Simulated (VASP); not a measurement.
# CaB6 (P1) in VASP: further runs, part 2 of 2

VASP 6.6.1.

**3. Single point, PBE**

INCAR reads:

```
SYSTEM = CaB6
PREC     = Accurate       ! precision mode
ENCUT    = 520            ! plane-wave cutoff, eV
EDIFF    = 1E-6           ! SCF threshold, eV
ISMEAR   = 0              ! smearing method
SIGMA    = 0.05           ! smearing width, eV
LREAL    = .FALSE.        ! projectors in reciprocal space
LASPH    = .TRUE.         ! aspherical terms in the spheres
NELM     = 100            ! most SCF steps
ALGO     = Normal         ! electronic algorithm
ISIF     = 2              ! what is computed and relaxed
LWAVE    = .FALSE.        ! write WAVECAR
LCHARG   = .FALSE.        ! write CHGCAR
GGA      = PE             ! functional
NBANDS   = 41             ! bands
```

KPOINTS reads:

```
Automatic mesh
0
G
  2 4 4
  0 0 0
```

POSCAR reads:

```
CaB6
1.0
    8.2940071454      0.0000000000      0.0000000000
    0.0000000000      4.1470035727      0.0000000000
    0.0000000000      0.0000000000      4.1470035727
Ca B
2 12
Direct
   -0.0030866865     -0.0074046235      0.0619215767
    0.4975934946      0.0121967582     -0.0541019548
    0.0941446018      0.4657702763      0.5122023559
    0.4081893035      0.4800234591      0.4868167979
    0.2495593461      0.4984953506      0.1810490362
    0.2579132092      0.4862096125      0.7810574414
    0.2582155962      0.1937912485      0.4784490694
    0.2541289106      0.7755592547      0.4894567763
    0.6029724731      0.5223957400      0.4655879760
    0.8924516064      0.5079809947      0.5150595997
    0.7605115223      0.5047861578      0.1959634193
    0.7428686631      0.4874121675      0.8203130141
    0.7458221209      0.2246373758      0.5257186211
    0.7535888130      0.8351719354      0.5193337701
```

Potentials or basis: VASP PAW PBE potentials, release 64 (Ca_sv, B).

On the command line:

```
$ cat potpaw_PBE.64/Ca_sv/POTCAR potpaw_PBE.64/B/POTCAR > POTCAR
$ mpirun -np 1 vasp_std > vasp.out
```

OUTCAR:

```text
SYSTEM = CaB6
   PREC = Accurate
   ENCUT = 520
   EDIFF = 1E-6
   ISMEAR = 0
   LREAL = .FALSE.
   LASPH = .TRUE.
   NELM = 100
   ISIF = 2
   GGA = PE

 ion  position               nearest neighbor table
   1  0.997  0.993  0.062-
   2  0.498  0.012  0.946-
   3  0.094  0.466  0.512-  10 1.68   6 1.76   7 1.77   8 1.85   5 1.89
   4  0.408  0.480  0.487-   9 1.63   7 1.72   6 1.74   8 1.77   5 1.83
   5  0.250  0.498  0.181-   6 1.66   8 1.72   7 1.77   4 1.83   3 1.89
   6  0.258  0.486  0.781-   5 1.66   8 1.70   4 1.74   7 1.75   3 1.76
   7  0.258  0.194  0.478-   4 1.72   8 1.74   6 1.75   5 1.77   3 1.77
   8  0.254  0.776  0.489-   6 1.70   5 1.72   7 1.74   4 1.77   3 1.85
   9  0.603  0.522  0.466-   4 1.63  11 1.72  13 1.73  14 1.81  12 1.88
  10  0.892  0.508  0.515-   3 1.68  13 1.69  11 1.72  12 1.77  14 1.78
  11  0.761  0.505  0.196-  12 1.57  10 1.72   9 1.72  13 1.80  14 1.92
  12  0.743  0.487  0.820-  11 1.57  13 1.64  10 1.77   9 1.88  14 1.91
  13  0.746  0.225  0.526-  14 1.62  12 1.64  10 1.69   9 1.73  11 1.80
  14  0.754  0.835  0.519-  13 1.62  10 1.78   9 1.81  12 1.91  11 1.92

  LATTYP: Found a simple tetragonal cell.
 ALAT       =     4.1470035727
 C/A-ratio  =     2.0000000000

  Lattice vectors:

 A1 = (   0.0000000000,   4.1470035727,   0.0000000000)
 A2 = (   0.0000000000,   0.0000000000,   4.1470035727)
 A3 = (   8.2940071454,   0.0000000000,   0.0000000000)

Analysis of symmetry for initial positions (statically):
=====================================================================
 Subroutine PRICEL returns:
 Original cell was already a primitive cell.

 Routine SETGRP: Setting up the symmetry group for a
 simple tetragonal supercell.

 Subroutine GETGRP returns: Found  1 space group operations
 (whereof  1 operations were pure point group operations)
 out of a pool of 16 trial point group operations.

The static configuration has the point symmetry C_1 .

Analysis of symmetry for dynamics (positions and initial velocities):
=====================================================================
 Subroutine PRICEL returns:
 Original cell was already a primitive cell.

 Routine SETGRP: Setting up the symmetry group for a
 simple tetragonal supercell.

 Subroutine GETGRP returns: Found  1 space group operations
 (whereof  1 operations were pure point group operations)
 out of a pool of 16 trial point group operations.

The dynamic configuration has the point symmetry C_1 .

 Subroutine INISYM returns: Found  1 space group operations
 (whereof  1 operations are pure point group operations),
 and found     1 'primitive' translations

----------------------------------------------------------------------------------------

                                     Primitive cell

  volume of cell :     142.6373

  direct lattice vectors                    reciprocal lattice vectors
     8.294007145  0.000000000  0.000000000     0.120568982  0.000000000  0.000000000
     0.000000000  4.147003573  0.000000000     0.000000000  0.241137964  0.000000000
     0.000000000  0.000000000  4.147003573     0.000000000  0.000000000  0.241137964

  length of vectors
     8.294007145  4.147003573  4.147003573     0.120568982  0.241137964  0.241137964
[... 86 lines left out ...]
   dimension x,y,z NGXF=   128 NGYF=   64 NGZF=   64
   ions per type =               2  12
   NGX,Y,Z   is equivalent  to a cutoff of  12.83, 12.83, 12.83 a.u.
   NGXF,Y,Z  is equivalent  to a cutoff of  25.66, 25.66, 25.66 a.u.
 SYSTEM =  CaB6
   PREC   = accura    normal or accurate (medium, high low for compatibility)
   ISTART =      0    job   : 0-new  1-cont  2-samecut
   ICHARG =      2    charge: 1-file 2-atom 10-const
   ISPIN  =      1    spin polarized calculation?
   LNONCOLLINEAR =      F non collinear calculations
   LSORBIT =      F    spin-orbit coupling
   LASPH  =      T    aspherical Exc in radial PAW
   ENCUT  =  520.0 eV  38.22 Ry    6.18 a.u.  15.42  7.71  7.71*2*pi/ulx,y,z
   NELM   =    100;   NELMIN=  2; NELMDL= -5     # of ELM steps
   EDIFF  = 0.1E-05   stopping-criterion for ELM
   LREAL  =      F    real-space projection
   EDIFFG = 0.1E-04   stopping-criterion for IOM
   NSW    =      0    number of steps for IOM
   IBRION =     -1    ionic relax: 0-MD 1-quasi-New 2-CG
   NFREE  =      0    steps in history (QN), initial steepest desc. (CG)
   ISIF   =      2    stress and relaxation
   ISYM   =      2    0-nonsym 1-usesym 2-fastsym
   POTIM  = 0.5000    time-step for ionic-motion
   TEBEG  =    0.0;   TEEND  =   0.0 temperature during run
   PSTRESS=    0.0 pullay stress
   NELECT =      56.0000    total number of electrons
   NUPDOWN=      -1.0000    fix difference up-down
   EMIN   =  10.00;   EMAX   =-10.00  energy-range for DOS
   EFERMI =   0.00;   METHOD = LEGACY
   ISMEAR =     0;   SIGMA  =   0.05  broadening in eV -4-tet -1-fermi 0-gaus
   EFERMI_NEDOS =   21; number of points for ismear=-14 and -15
   IALGO  =     38    algorithm
   IMIX   =      4    mixing-type and parameters
     AMIX     =   0.40;   BMIX     =  1.00
     AMIX_MAG =   1.60;   BMIX_MAG =  1.00
  volume/ion in A,a.u.               =      10.19        68.75
  Fermi-wavevector in a.u.,A,eV,Ry     =   1.198744  2.265298 19.551396  1.436987
  Thomas-Fermi vector in A             =   2.334625
   LORBIT       =      0    0 simple, 1 ext, 2 COOP (PROOUT), +10 PAW based schemes
   GGA     = PE    functional components
   LHFCALC =     F    Hartree Fock is set to
   AEXX    =    0.0000 exact exchange contribution
   IVDW    =     0    specifies the selected vdW correction
   LEPSILON=     F    determine dielectric tensor
   LRPA    =     F    only Hartree local field effects (RPA)
 non-spin polarized calculation
 Gauss-broadening in eV      SIGMA  =   0.05
  energy-cutoff  :      520.00
  volume of cell :      142.64
 maximum number of plane-waves:      3872
 NGX is ok and might be reduce to    64

 number of electron      55.9999997 magnetization

 Free energy of the ion-electron system (eV)
  ---------------------------------------------------
  ext. energy  EPLUGINS =         0.00000000
  ---------------------------------------------------
  free energy    TOTEN  =       -88.80959565 eV

  energy without entropy =      -88.80767551  energy(sigma->0) =      -88.80863558

 E-fermi :   4.7720     XC(G=0): -10.5778

 val. band max:        4.7683847679   @ k =   0.0000   0.0000   0.5000
 cond. band min:       4.7750480388   @ k =   0.0000   0.0000   0.0000
 fundamental gap:      0.0066632709
 Fermi energy:         4.7720396652

 k-point     1 :       0.0000    0.0000    0.0000
  band No.  band energies     occupation
      1     -36.3416      2.00000
      2     -36.2910      2.00000
      3     -17.3834      2.00000
      4     -17.3435      2.00000
      5     -17.3367      2.00000
      6     -17.3102      2.00000
[... 849 lines left out ...]
     39       9.8650      0.00000
     40      10.0562      0.00000
 [bands above 40 left out]

------------------------ aborting loop because EDIFF is reached ----------------------------------------

  FORCE on cell =-STRESS in cart. coord.  units (eV):
  Direction    XX          YY          ZZ          XY          YZ          ZX
  --------------------------------------------------------------------------------------
  -------------------------------------------------------------------------------------
  Total       -0.1183615      1.1886574      1.4429545     -0.0297463      1.5888539      0.2373972
  in kB       -1.3294989     13.3516231     16.2080215     -0.3341264     17.8468399      2.6665697
  external PRESSURE =       9.4100486 kB  Pullay stress =       0.0000000 kB

 VOLUME and BASIS-vectors are now :
 -----------------------------------------------------------------------------
  energy-cutoff  :      520.00
  volume of cell :      142.64
      direct lattice vectors                 reciprocal lattice vectors
     8.294007145  0.000000000  0.000000000     0.120568982  0.000000000  0.000000000
     0.000000000  4.147003573  0.000000000     0.000000000  0.241137964  0.000000000
     0.000000000  0.000000000  4.147003573     0.000000000  0.000000000  0.241137964

 POSITION                                       TOTAL-FORCE (eV/Angst)
 -----------------------------------------------------------------------------------
      8.26841      4.11630      0.25679         0.284233     -0.011494     -0.348650
      4.12704      0.05058      3.92264        -0.242386     -0.196383      0.322510
      0.78084      1.93155      2.12410         1.880577      0.930724     -0.527377
      3.38552      1.99066      2.01883        -1.718383      0.673614     -0.650263
      2.06985      2.06726      0.75081         0.166085     -0.471290      0.989767
      2.13913      2.01631      3.23905        -0.475480      0.195936      0.488120
      2.14164      0.80365      1.98413        -0.631672     -1.546739      0.137546
      2.10775      3.21625      2.02978        -0.278185      1.167754     -0.543615
      5.00106      2.16638      1.93079         0.395714      0.212065      1.274919
      7.40200      2.10660      2.13595         1.419148      0.486004     -0.057126
      6.30769      2.09335      0.81266        -0.897696      0.251157      2.931851
      6.16136      2.02130      3.40184         0.440350      1.725924     -2.787177
      6.18585      0.93157      2.18016         0.137850     -0.385582     -1.080909
      6.25027      3.46346      2.15368        -0.480154     -3.031690     -0.149595
 -----------------------------------------------------------------------------------
    total drift:                                0.000175      0.000172     -0.000015

  FREE ENERGIE OF THE ION-ELECTRON SYSTEM (eV)
  ---------------------------------------------------
  free  energy   TOTEN  =       -88.8095956540 eV

  energy  without entropy=      -88.8076755129  energy(sigma->0) =      -88.80863558
```

Run time: 2.3 min. Hardware: 1 thread of Intel Xeon 8481C, shared host; peak memory 0.29 GiB.

What came out:

```yaml
Free_energy: -88.8096 eV
Pressure: 0.9 GPa
Largest_force: 3.308 eV/Å
Band_gap_on_the_k_mesh: zero (bands 28 and 29 overlap by 0.01 eV)
```

Forces on the atoms (eV/Å):
```
Ca   0.284 -0.011 -0.349
Ca  -0.242 -0.196  0.323
B    1.881  0.931 -0.527
B   -1.718  0.674 -0.650
B    0.166 -0.471  0.990
B   -0.475  0.196  0.488
B   -0.632 -1.547  0.138
B   -0.278  1.168 -0.544
B    0.396  0.212  1.275
B    1.419  0.486 -0.057
B   -0.898  0.251  2.932
B    0.440  1.726 -2.787
B    0.138 -0.386 -1.081
B   -0.480 -3.032 -0.150
```

Stress tensor (GPa, compression positive):
```
-0.13 -0.03  0.27
-0.03  1.34  1.78
 0.27  1.78  1.62
```

Caveat: the k points lie up to 0.38 Å⁻¹ apart; the atoms stand as in a frame of molecular dynamics; forces of over 1 eV/Å act on the atoms, so gaps and moduli don't describe the material at rest.

The gap in the log of VASP goes by the Fermi energy; the results here count the filled bands.